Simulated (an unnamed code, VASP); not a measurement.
**Two plane-wave programs on WSe2**

```
CELL_PARAMETERS angstrom
3.31794 0.00000 0.00000
-1.65897 2.87342 0.00000
0.00000 0.00000 16.65814
ATOMIC_POSITIONS crystal
W 0.99247 0.99247 0.00000
Se 0.33333 0.66667 0.09979
Se 0.33333 0.66667 0.90021
```

Change from the starting cell: all W atoms moved +0.025 Å, as atom 1 towards its neighbour atom 1 (W) at 3.318 Å.

Alike in both runs: task single point; functional PBEsol; dispersion D3(BJ); k mesh 12 × 12 × 2; occupations gaussian, width 0.05 eV; no spin polarisation.

|  | VASP | unnamed code |
| --- | --- | --- |
| version | VASP 6.6.1 | unnamed code |
| potentials or method | VASP PAW PBE potentials, release 64 (W_sv, Se) | scalar-relativistic, plane waves, PAW |
| plane-wave cutoff (eV) | 520 | 420 |
| valence electrons in the cell | 26 | 46 |

VASP gave:

* gap on the k mesh at the Fermi level (eV): 1.52
* least direct gap on the mesh (eV): 1.52
* rms of the force components (eV/Å): 0.196

Question: Estimate the unnamed code's values.

Answer: gap on the k mesh at the Fermi level (eV): 1.52; least direct gap on the mesh (eV): 1.52; rms of the force components (eV/Å): 0.205.

VASP's potentials were made for PBE, not for PBEsol. Atom by atom the forces differ by 0.027 eV/Å (rms over components). VASP's potentials hold 26 valence electrons a cell and the unnamed code's 46, so a difference there can come from the potentials and not from the codes.

Spin-orbit coupling is off throughout.

Time and hardware:

|  | VASP | unnamed code |
| --- | --- | --- |
| wall time | not given | 45 s |
| run on | 1 core | 1 thread |
| processor | Intel Xeon 8259CL | Arm Neoverse V1 |
| launch command | `mpirun -np 1 vasp_std > vasp.out` | `dft run input.yaml --threads 1 --pin off --max-ram 2560MiB --backend cpu --events-out ev --progress --plain --runs-dir out` |

Each time is that of a single run on a host shared with other jobs, which can slow it. A run may also have computed things that aren't shown. The unnamed code was a development build.
